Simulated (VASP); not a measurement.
# Na3GeBH2 (P-6m2) in VASP: single point with PBE

Aim: the single point of Na3GeBH2 with PBE.

All numbers are computed with VASP 6.6.1; they aren't measurements. Logs are shortened: lines on timing, memory, paths and dates and some standing lists are left out, and cuts for length are marked.

**1. The cell of the first run**

The structure is hexagonal, space group P-6m2 (No. 187). Conventional cell: a = 6.517 Å, b = 6.517 Å, c = 4.470 Å, α = 90.00°, β = 90.00°, γ = 120.00°. Na (site symmetry mm2) has 2 H at 2.10 Å within 2.8 Å. Within 2.3 Å of Ge (site symmetry -6m2) lie 2 H at 1.76 Å. Within 4.9 Å of B (site symmetry -6m2) lie 3 Ge at 3.76 Å and 12 Na at 3.95 Å and 12 H at 4.15 to 4.64 Å and 2 B at 4.47 Å. H (site symmetry 3m) has 1 H at 0.95 Å within 1.3 Å.

The cell was generated, and may not be a known phase.

**2. Single point, PBE**

The input, INCAR:

```
PREC     = Accurate       # precision mode
ENCUT    = 500            # plane-wave cutoff, eV
EDIFF    = 1E-6           # SCF threshold, eV
ISMEAR   = 0              # smearing method
SIGMA    = 0.15           # smearing width, eV
LREAL    = F              # projectors in reciprocal space
LASPH    = T              # aspherical terms in the spheres
NELM     = 120            # most SCF steps
ALGO     = Normal         # electronic algorithm
ISIF     = 2              # what is computed and relaxed
LWAVE    = F              # write WAVECAR
LCHARG   = F              # write CHGCAR
GGA      = PE             # functional
NBANDS   = 29             # bands
GGA_COMPAT= F
```

The input, KPOINTS:

```
Automatic mesh
0
Gamma
  3 3 3
```

The input, POSCAR:

```
Na3GeBH2
1.0
    6.5171751197     -0.0000000033      0.0000000000
   -3.2585875570      5.6440392163      0.0000000000
    0.0000000000      0.0000000000      4.4696251192
Na Ge B H
3 1 1 2
Direct
    0.5146267517      0.4853732483      0.5000000000
    0.5146267517      1.0292535034      0.5000000000
   -0.0292535034      0.4853732483      0.5000000000
    0.3333333333      0.6666666667      0.0000000000
    0.0000000000      0.0000000000      0.0000000000
    0.3333333333      0.6666666667      0.3935789466
    0.3333333333      0.6666666667      0.6064210534
```

Potentials or basis: VASP PAW PBE potentials, release 64 (Na_pv, Ge_d, B, H).

Launch:

```
cat potpaw_PBE.64/Na_pv/POTCAR potpaw_PBE.64/Ge_d/POTCAR potpaw_PBE.64/B/POTCAR potpaw_PBE.64/H/POTCAR > POTCAR
mpirun -np 1 vasp_std > vasp.out
```

OUTCAR:

```text
PREC = Accurate
   ENCUT = 500
   EDIFF = 1E-6
   ISMEAR = 0
   LREAL = F
   LASPH = T
   NELM = 120
   ISIF = 2
   GGA = PE

 ion  position               nearest neighbor table
   1  0.515  0.485  0.500-
   2  0.515  0.029  0.500-
   3  0.971  0.485  0.500-
   4  0.333  0.667  0.000-   6 1.76   7 1.76
   5  0.000  0.000  0.000-
   6  0.333  0.667  0.394-   4 1.76
   7  0.333  0.667  0.606-   4 1.76

  LATTYP: Found a hexagonal cell.
 ALAT       =     6.5171751197
 C/A-ratio  =     0.6858224671

  Lattice vectors:

 A1 = (   6.5171751197,  -0.0000000033,   0.0000000000)
 A2 = (  -3.2585875570,   5.6440392163,   0.0000000000)
 A3 = (   0.0000000000,   0.0000000000,   4.4696251192)

Analysis of symmetry for initial positions (statically):
=====================================================================
 Subroutine PRICEL returns:
 Original cell was already a primitive cell.

 Routine SETGRP: Setting up the symmetry group for a
 hexagonal supercell.

 Subroutine GETGRP returns: Found 12 space group operations
 (whereof 12 operations were pure point group operations)
 out of a pool of 24 trial point group operations.

The static configuration has the point symmetry D_3h.

Analysis of symmetry for dynamics (positions and initial velocities):
=====================================================================
 Subroutine PRICEL returns:
 Original cell was already a primitive cell.

 Routine SETGRP: Setting up the symmetry group for a
 hexagonal supercell.

 Subroutine GETGRP returns: Found 12 space group operations
 (whereof 12 operations were pure point group operations)
 out of a pool of 24 trial point group operations.

The dynamic configuration has the point symmetry D_3h.

 Subroutine INISYM returns: Found 12 space group operations
 (whereof 12 operations are pure point group operations),
 and found     1 'primitive' translations

----------------------------------------------------------------------------------------

                                     Primitive cell

  volume of cell :     164.4071

  direct lattice vectors                    reciprocal lattice vectors
     6.517175120 -0.000000003  0.000000000     0.153440713  0.088589037  0.000000000
    -3.258587557  5.644039216  0.000000000     0.000000000  0.177178074  0.000000000
     0.000000000  0.000000000  4.469625119     0.000000000  0.000000000  0.223732410

  length of vectors
     6.517175120  6.517175120  4.469625119     0.177178074  0.177178074  0.223732410

  position of ions in fractional coordinates (direct lattice)
     0.514626752  0.485373248  0.500000000
     0.514626752  0.029253503  0.500000000
     0.970746497  0.485373248  0.500000000
     0.333333333  0.666666667  0.000000000
     0.000000000  0.000000000  0.000000000
     0.333333333  0.666666667  0.393578947
     0.333333333  0.666666667  0.606421053

  ion indices of the primitive-cell ions
   primitive index   ion index
                 1           1
                 2           2
                 3           3
                 4           4
                 5           5
                 6           6
                 7           7

----------------------------------------------------------------------------------------

 KPOINTS: Automatic mesh

Automatic generation of k-mesh.
 Grid dimensions read from file:
 generate k-points for:    3    3    3

 Generating k-lattice:

  Cartesian coordinates                     Fractional coordinates (reciprocal lattice)
     0.051146904  0.029529679  0.000000000     0.333333333  0.000000000  0.000000000
     0.000000000  0.059059358  0.000000000     0.000000000  0.333333333  0.000000000
     0.000000000  0.000000000  0.074577470     0.000000000  0.000000000  0.333333333

  Length of vectors
     0.059059358  0.059059358  0.074577470

  Shift w.r.t. Gamma in fractional coordinates (k-lattice)
     0.000000000  0.000000000  0.000000000

 Subroutine IBZKPT returns following result:
 ===========================================

 Found      6 irreducible k-points:

 Following reciprocal coordinates:
            Coordinates               Weight
  0.000000  0.000000  0.000000      1.000000
  0.333333 -0.000000  0.000000      6.000000
  0.333333  0.333333  0.000000      2.000000
  0.000000  0.000000  0.333333      2.000000
  0.333333 -0.000000  0.333333     12.000000
  0.333333  0.333333  0.333333      4.000000
   k-points           NKPTS =      6   k-points in BZ     NKDIM =      6   number of bands    NBANDS=     29
   number of dos      NEDOS =    301   number of ions     NIONS =      7
   total plane-waves  NPLWV =  82944
   dimension x,y,z NGX =    48 NGY =   48 NGZ =   36
   dimension x,y,z NGXF=    96 NGYF=   96 NGZF=   72
   ions per type =               3   1   1   2
   NGX,Y,Z   is equivalent  to a cutoff of  12.24, 12.24, 13.39 a.u.
   NGXF,Y,Z  is equivalent  to a cutoff of  24.49, 24.49, 26.78 a.u.
 SYSTEM =  unknown system
   PREC   = accura    normal or accurate (medium, high low for compatibility)
   ISTART =      0    job   : 0-new  1-cont  2-samecut
   ICHARG =      2    charge: 1-file 2-atom 10-const
   ISPIN  =      1    spin polarized calculation?
   LNONCOLLINEAR =      F non collinear calculations
   LSORBIT =      F    spin-orbit coupling
   LASPH  =      T    aspherical Exc in radial PAW
   ENCUT  =  500.0 eV  36.75 Ry    6.06 a.u.  11.88 11.88  8.15*2*pi/ulx,y,z
   NELM   =    120;   NELMIN=  2; NELMDL= -5     # of ELM steps
   EDIFF  = 0.1E-05   stopping-criterion for ELM
   LREAL  =      F    real-space projection
   EDIFFG = 0.1E-04   stopping-criterion for IOM
   NSW    =      0    number of steps for IOM
   IBRION =     -1    ionic relax: 0-MD 1-quasi-New 2-CG
   NFREE  =      0    steps in history (QN), initial steepest desc. (CG)
   ISIF   =      2    stress and relaxation
   ISYM   =      2    0-nonsym 1-usesym 2-fastsym
   POTIM  = 0.5000    time-step for ionic-motion
   TEBEG  =    0.0;   TEEND  =   0.0 temperature during run
   PSTRESS=    0.0 pullay stress
   NELECT =      40.0000    total number of electrons
   NUPDOWN=      -1.0000    fix difference up-down
   EMIN   =  10.00;   EMAX   =-10.00  energy-range for DOS
   EFERMI =   0.00;   METHOD = LEGACY
   ISMEAR =     0;   SIGMA  =   0.15  broadening in eV -4-tet -1-fermi 0-gaus
   EFERMI_NEDOS =   21; number of points for ismear=-14 and -15
   IALGO  =     38    algorithm
   IMIX   =      4    mixing-type and parameters
     AMIX     =   0.40;   BMIX     =  1.00
     AMIX_MAG =   1.60;   BMIX_MAG =  1.00
  volume/ion in A,a.u.               =      23.49       158.50
  Fermi-wavevector in a.u.,A,eV,Ry     =   1.022009  1.931317 14.211314  1.044502
  Thomas-Fermi vector in A             =   2.155665
   LORBIT       =      0    0 simple, 1 ext, 2 COOP (PROOUT), +10 PAW based schemes
   GGA     = PE    functional components
   LHFCALC =     F    Hartree Fock is set to
   AEXX    =    0.0000 exact exchange contribution
   IVDW    =     0    specifies the selected vdW correction
   LEPSILON=     F    determine dielectric tensor
   LRPA    =     F    only Hartree local field effects (RPA)
 non-spin polarized calculation
 Gauss-broadening in eV      SIGMA  =   0.15
  energy-cutoff  :      500.00
  volume of cell :      164.41
 maximum number of plane-waves:      4191
 NGX is ok and might be reduce to    48

 number of electron      40.0000007 magnetization

 Free energy of the ion-electron system (eV)
  ---------------------------------------------------
  ext. energy  EPLUGINS =         0.00000000
  ---------------------------------------------------
  free energy    TOTEN  =       -15.27972636 eV

  energy without entropy =      -15.25091201  energy(sigma->0) =      -15.26531918

 E-fermi :   0.5391     XC(G=0):  -7.2166

 val. band max:        0.2912293791   @ k =   0.3333  -0.0000   0.3333
 cond. band min:       0.5618977694   @ k =   0.3333  -0.0000   0.0000
 fundamental gap:      0.2706683903
 Fermi energy:         0.5391192992

 k-point     1 :       0.0000    0.0000    0.0000
  band No.  band energies     occupation
      1     -24.6279      2.00000
      2     -24.5090      2.00000
      3     -24.5090      2.00000
      4     -24.4375      2.00000
      5     -24.4375      2.00000
      6     -24.4208      2.00000
[... 21 lines left out ...]
     28       6.8524      0.00000
     29       7.2419      0.00000

 k-point     2 :       0.3333   -0.0000    0.0000
  band No.  band energies     occupation
      1     -24.6049      2.00000
      2     -24.5232      2.00000
      3     -24.5030      2.00000
      4     -24.4475      2.00000
      5     -24.4392      2.00000
      6     -24.4204      2.00000
[... 21 lines left out ...]
     28       6.3620      0.00000
     29       6.6072      0.00000

 k-point     3 :       0.3333    0.3333    0.0000
  band No.  band energies     occupation
      1     -24.5862      2.00000
      2     -24.5398      2.00000
      3     -24.4989      2.00000
      4     -24.4478      2.00000
      5     -24.4426      2.00000
      6     -24.4201      2.00000
[... 21 lines left out ...]
     28       6.0588      0.00000
     29       6.4299      0.00000

 k-point     4 :       0.0000    0.0000    0.3333
  band No.  band energies     occupation
      1     -24.6238      2.00000
      2     -24.5103      2.00000
      3     -24.5103      2.00000
      4     -24.4374      2.00000
      5     -24.4374      2.00000
      6     -24.4241      2.00000
[... 21 lines left out ...]
     28       4.8261      0.00000
     29       4.8261      0.00000

 k-point     5 :       0.3333   -0.0000    0.3333
  band No.  band energies     occupation
      1     -24.6031      2.00000
      2     -24.5221      2.00000
      3     -24.5041      2.00000
      4     -24.4470      2.00000
      5     -24.4394      2.00000
      6     -24.4219      2.00000
[... 21 lines left out ...]
     28       5.3020      0.00000
     29       5.6812      0.00000

 k-point     6 :       0.3333    0.3333    0.3333
  band No.  band energies     occupation
      1     -24.5873      2.00000
      2     -24.5356      2.00000
      3     -24.4996      2.00000
      4     -24.4485      2.00000
      5     -24.4420      2.00000
      6     -24.4206      2.00000
[... 21 lines left out ...]
     28       5.2388      0.00000
     29       6.7516      0.00000

------------------------ aborting loop because EDIFF is reached ----------------------------------------

  FORCE on cell =-STRESS in cart. coord.  units (eV):
  Direction    XX          YY          ZZ          XY          YZ          ZX
  --------------------------------------------------------------------------------------
  -------------------------------------------------------------------------------------
  Total        0.5429487      0.5429487      0.1674489     -0.0000000      0.0000000      0.0000000
  in kB        5.2911356      5.2911356      1.6318209     -0.0000000      0.0000000      0.0000000
  external PRESSURE =       4.0713640 kB  Pullay stress =       0.0000000 kB

 VOLUME and BASIS-vectors are now :
 -----------------------------------------------------------------------------
  energy-cutoff  :      500.00
  volume of cell :      164.41
      direct lattice vectors                 reciprocal lattice vectors
     6.517175120 -0.000000003  0.000000000     0.153440713  0.088589037  0.000000000
    -3.258587557  5.644039216  0.000000000     0.000000000  0.177178074  0.000000000
     0.000000000  0.000000000  4.469625119     0.000000000  0.000000000  0.223732410

 POSITION                                       TOTAL-FORCE (eV/Angst)
 -----------------------------------------------------------------------------------
      1.77228      2.73947      2.23481         0.049221     -0.028418      0.000000
      3.25859      0.16511      2.23481         0.000000      0.056836      0.000000
      4.74489      2.73947      2.23481        -0.049221     -0.028418      0.000000
      0.00000      3.76269      0.00000         0.000000     -0.000000      0.000000
      0.00000      0.00000      0.00000         0.000000     -0.000000      0.000000
      0.00000      3.76269      1.75915         0.000000     -0.000000      0.032097
      0.00000      3.76269      2.71047         0.000000     -0.000000     -0.032097
 -----------------------------------------------------------------------------------
    total drift:                                0.000003     -0.000002     -0.000000

  FREE ENERGIE OF THE ION-ELECTRON SYSTEM (eV)
  ---------------------------------------------------
  free  energy   TOTEN  =       -15.2797263560 eV

  energy  without entropy=      -15.2509120057  energy(sigma->0) =      -15.26531918
```

Wall time 29 s (1 thread of Intel Xeon 8481C, shared host); peak memory 0.27 GiB.

Results:

- Free energy: -15.2797 eV
- Pressure: 0.4 GPa
- Largest force: 0.057 eV/Å
- Band gap on the k mesh: zero (bands 20 and 21 overlap by 0.46 eV)

Forces in eV/Å, atoms in the order of the input:
```
Na   0.049 -0.028  0.000
Na   0.000  0.057  0.000
Na  -0.049 -0.028  0.000
Ge   0.000  0.000  0.000
B    0.000  0.000  0.000
H    0.000  0.000  0.032
H    0.000  0.000 -0.032
```

Caveat: the k points lie up to 0.47 Å⁻¹ apart.

The gap in the log of VASP goes by the Fermi energy; the results here count the filled bands.